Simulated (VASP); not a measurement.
# GaSb3 (I4/mmm) in VASP: single point with PBE

Aim: the single point of GaSb3 with PBE.

All numbers are computed with VASP 6.6.1; they aren't measurements. Logs are shortened: lines on timing, memory, paths and dates and some standing lists are left out, and cuts for length are marked.

### 1 The cell of the first run

Symmetry: I4/mmm, No. 139, tetragonal system. Conventional cell: a = 4.709 Å, b = 4.709 Å, c = 9.396 Å, α = 90.00°, β = 90.00°, γ = 90.00°. Within 4.4 Å of Ga (site symmetry 4/mmm) lie 12 Sb at 3.33 Å. Within 4.4 Å of Sb (site symmetry -4m2) lie 4 Ga at 3.33 Å and 8 Sb at 3.33 Å. Within 4.4 Å of Sb (site symmetry 4/mmm) lie 8 Sb at 3.33 Å and 4 Ga at 3.33 Å.

The cell was generated, and may not be a known phase.

### 2 Single point, PBE

Input file INCAR:

```
PREC = Accurate ; ENCUT = 500
EDIFF = 1E-6 ; ISMEAR = 0
SIGMA = 0.2 ; LREAL = False
LASPH = True ; NELM = 120
ALGO = Normal ; ISIF = 2
LWAVE = False ; LCHARG = False
GGA = PE ; NBANDS = 22
GGA_COMPAT = False
```

Input file KPOINTS:

```
Automatic mesh
0
Gamma
  6 6 6
```

Input file POSCAR:

```
GaSb3
1.0
   -2.3545935367      2.3545935367      4.6982126427
    2.3545935367     -2.3545935367      4.6982126427
    2.3545935367      2.3545935367     -4.6982126427
Ga Sb
1 3
Direct
    0.0000000000      0.0000000000      0.0000000000
    0.7500000000      0.2500000000      0.5000000000
    0.2500000000      0.7500000000      0.5000000000
    0.5000000000      0.5000000000      0.0000000000
```

Potentials or basis: VASP PAW PBE potentials, release 64 (Ga_d, Sb).

Command:

```sh
cat potpaw_PBE.64/Ga_d/POTCAR potpaw_PBE.64/Sb/POTCAR > POTCAR
mpirun -np 1 vasp_std > vasp.out
```

OUTCAR:

```text
PREC = Accurate
   ENCUT = 500
   EDIFF = 1E-6
   ISMEAR = 0
   LREAL = False
   LASPH = True
   NELM = 120
   ISIF = 2
   GGA = PE

 ion  position               nearest neighbor table
   1  0.000  0.000  0.000-   2 3.33   3 3.33   2 3.33   3 3.33   2 3.33   3 3.33   2 3.33   3 3.33
                             4 3.33   4 3.33   4 3.33   4 3.33
   2  0.750  0.250  0.500-   1 3.33   4 3.33   1 3.33   4 3.33   4 3.33   1 3.33   4 3.33   1 3.33
                             3 3.33   3 3.33   3 3.33   3 3.33
   3  0.250  0.750  0.500-   1 3.33   4 3.33   1 3.33   4 3.33   1 3.33   4 3.33   1 3.33   4 3.33
                             2 3.33   2 3.33   2 3.33   2 3.33
   4  0.500  0.500  0.000-   2 3.33   3 3.33   2 3.33   3 3.33   3 3.33   2 3.33   3 3.33   2 3.33
                             1 3.33   1 3.33   1 3.33   1 3.33

  LATTYP: Found a body centered tetragonal cell.
 ALAT       =     4.7091870734
 C/A-ratio  =     1.9953391401

  Lattice vectors:

 A1 = (  -2.3545935367,   2.3545935367,   4.6982126427)
 A2 = (   2.3545935367,  -2.3545935367,   4.6982126427)
 A3 = (   2.3545935367,   2.3545935367,  -4.6982126427)

Analysis of symmetry for initial positions (statically):
=====================================================================
 Subroutine PRICEL returns:
 Original cell was already a primitive cell.

 Routine SETGRP: Setting up the symmetry group for a
 body centered tetragonal supercell.

 Subroutine GETGRP returns: Found 16 space group operations
 (whereof 16 operations were pure point group operations)
 out of a pool of 16 trial point group operations.

The static configuration has the point symmetry D_4h.

Analysis of symmetry for dynamics (positions and initial velocities):
=====================================================================
 Subroutine PRICEL returns:
 Original cell was already a primitive cell.

 Routine SETGRP: Setting up the symmetry group for a
 body centered tetragonal supercell.

 Subroutine GETGRP returns: Found 16 space group operations
 (whereof 16 operations were pure point group operations)
 out of a pool of 16 trial point group operations.

The dynamic configuration has the point symmetry D_4h.

 Subroutine INISYM returns: Found 16 space group operations
 (whereof 16 operations are pure point group operations),
 and found     1 'primitive' translations

----------------------------------------------------------------------------------------

[... 97 lines left out ...]
   LREAL  =      F    real-space projection
   EDIFFG = 0.1E-04   stopping-criterion for IOM
   NSW    =      0    number of steps for IOM
   IBRION =     -1    ionic relax: 0-MD 1-quasi-New 2-CG
   NFREE  =      0    steps in history (QN), initial steepest desc. (CG)
   ISIF   =      2    stress and relaxation
   ISYM   =      2    0-nonsym 1-usesym 2-fastsym
   POTIM  = 0.5000    time-step for ionic-motion
   TEBEG  =    0.0;   TEEND  =   0.0 temperature during run
   PSTRESS=    0.0 pullay stress
   NELECT =      28.0000    total number of electrons
   NUPDOWN=      -1.0000    fix difference up-down
   EMIN   =  10.00;   EMAX   =-10.00  energy-range for DOS
   EFERMI =   0.00;   METHOD = LEGACY
   ISMEAR =     0;   SIGMA  =   0.20  broadening in eV -4-tet -1-fermi 0-gaus
   EFERMI_NEDOS =   21; number of points for ismear=-14 and -15
   IALGO  =     38    algorithm
   IMIX   =      4    mixing-type and parameters
     AMIX     =   0.40;   BMIX     =  1.00
     AMIX_MAG =   1.60;   BMIX_MAG =  1.00
  volume/ion in A,a.u.               =      26.05       175.78
  Fermi-wavevector in a.u.,A,eV,Ry     =   1.056459  1.996418 15.185539  1.116106
  Thomas-Fermi vector in A             =   2.191696
   LORBIT       =      0    0 simple, 1 ext, 2 COOP (PROOUT), +10 PAW based schemes
   GGA     = PE    functional components
   LHFCALC =     F    Hartree Fock is set to
   AEXX    =    0.0000 exact exchange contribution
   IVDW    =     0    specifies the selected vdW correction
   LEPSILON=     F    determine dielectric tensor
   LRPA    =     F    only Hartree local field effects (RPA)
 non-spin polarized calculation
 Gauss-broadening in eV      SIGMA  =   0.20
  energy-cutoff  :      500.00
  volume of cell :      104.19
 maximum number of plane-waves:      2669
 NGX is ok and might be reduce to    42

 number of electron      27.9999998 magnetization

 Free energy of the ion-electron system (eV)
  ---------------------------------------------------
  ext. energy  EPLUGINS =         0.00000000
  ---------------------------------------------------
  free energy    TOTEN  =       -14.48952902 eV

  energy without entropy =      -14.43383691  energy(sigma->0) =      -14.46168297

 E-fermi :   7.4816     XC(G=0): -10.1708

 val. band max:        7.4803452938   @ k =  -0.1667  -0.1667   0.1667
 cond. band min:       7.5081380194   @ k =   0.5000   0.1667  -0.0000
 fundamental gap:      0.0277927256
 Fermi energy:         7.4815925147

 k-point     1 :       0.0000    0.0000    0.0000
  band No.  band energies     occupation
      1      -7.2937      2.00000
      2      -7.2906      2.00000
      3      -7.2881      2.00000
      4      -7.2881      2.00000
      5      -7.2854      2.00000
      6      -4.9898      2.00000
[... 589 lines left out ...]
     21      13.3260      0.00000
     22      13.6105      0.00000

 [... further k-points ...]

------------------------ aborting loop because EDIFF is reached ----------------------------------------

  FORCE on cell =-STRESS in cart. coord.  units (eV):
  Direction    XX          YY          ZZ          XY          YZ          ZX
  --------------------------------------------------------------------------------------
  -------------------------------------------------------------------------------------
  Total       -0.0011094     -0.0011094      0.4297077      0.0000000     -0.0000000      0.0000000
  in kB       -0.0170591     -0.0170591      6.6078348      0.0000000     -0.0000000      0.0000000
  external PRESSURE =       2.1912389 kB  Pullay stress =       0.0000000 kB

 VOLUME and BASIS-vectors are now :
 -----------------------------------------------------------------------------
  energy-cutoff  :      500.00
  volume of cell :      104.19
      direct lattice vectors                 reciprocal lattice vectors
    -2.354593537  2.354593537  4.698212643     0.000000000  0.212350876  0.106423450
     2.354593537 -2.354593537  4.698212643     0.212350876  0.000000000  0.106423450
     2.354593537  2.354593537 -4.698212643     0.212350876  0.212350876  0.000000000

 POSITION                                       TOTAL-FORCE (eV/Angst)
 -----------------------------------------------------------------------------------
      0.00000      0.00000      0.00000        -0.000000     -0.000000      0.000000
     -0.00000      2.35459      2.34911         0.000000     -0.000000     -0.000000
      2.35459     -0.00000      2.34911        -0.000000      0.000000      0.000000
      0.00000      0.00000      4.69821        -0.000000     -0.000000      0.000000
 -----------------------------------------------------------------------------------
    total drift:                               -0.000000     -0.000000     -0.000000

  FREE ENERGIE OF THE ION-ELECTRON SYSTEM (eV)
  ---------------------------------------------------
  free  energy   TOTEN  =       -14.4895290221 eV

  energy  without entropy=      -14.4338369139  energy(sigma->0) =      -14.46168297
```

OSZICAR:

```text
N       E                     dE             d eps       ncg     rms          rms(c)
DAV:   1     0.157423042761E+03    0.15742E+03   -0.11410E+04  1374   0.130E+03
DAV:   2     0.838213044461E+00   -0.15658E+03   -0.15073E+03  1492   0.319E+02
DAV:   3    -0.140881791180E+02   -0.14926E+02   -0.14524E+02  1628   0.805E+01
DAV:   4    -0.145040599729E+02   -0.41588E+00   -0.41430E+00  1500   0.140E+01
DAV:   5    -0.145147978156E+02   -0.10738E-01   -0.10737E-01  1674   0.234E+00    0.308E+00
DAV:   6    -0.144967979962E+02    0.18000E-01   -0.23052E-02  1660   0.128E+00    0.169E+00
DAV:   7    -0.144895980854E+02    0.71999E-02   -0.18663E-02  1612   0.868E-01    0.981E-02
DAV:   8    -0.144895196972E+02    0.78388E-04   -0.14922E-03  1586   0.345E-01    0.580E-02
DAV:   9    -0.144895281286E+02   -0.84314E-05   -0.87084E-05  1848   0.582E-02    0.196E-02
DAV:  10    -0.144895296619E+02   -0.15333E-05   -0.10722E-05  1588   0.202E-02    0.100E-02
DAV:  11    -0.144895290221E+02    0.63977E-06   -0.11564E-06  1104   0.854E-03
   1 F= -.14489529E+02 E0= -.14461683E+02  d E =-.556921E-01
```

stdout:

```text
POSCAR found type information on POSCAR GaSb
 POSCAR found :  2 types and       4 ions
 scaLAPACK will be used
 LDA part: xc-table for (Slater+PW92), standard interpolation
 POSCAR, INCAR and KPOINTS ok, starting setup
 FFT: planning ... GRIDC
 FFT: planning ... GRID_SOFT
 FFT: planning ... GRID
 WAVECAR not read
 entering main loop
```

Run time: 2.4 min. Hardware: 1 thread of Intel Xeon (Emerald Rapids), shared host; peak memory 0.28 GiB.

What came out:

```yaml
Free_energy: -14.4895 eV
Pressure: 0.2 GPa
Band_gap_on_the_k_mesh: zero (bands 14 and 15 overlap by 2.20 eV)
```

Caveat: spin-orbit coupling is left out, which moves the levels of the heavy elements.

The gap in the log of VASP goes by the Fermi energy; the results here count the filled bands.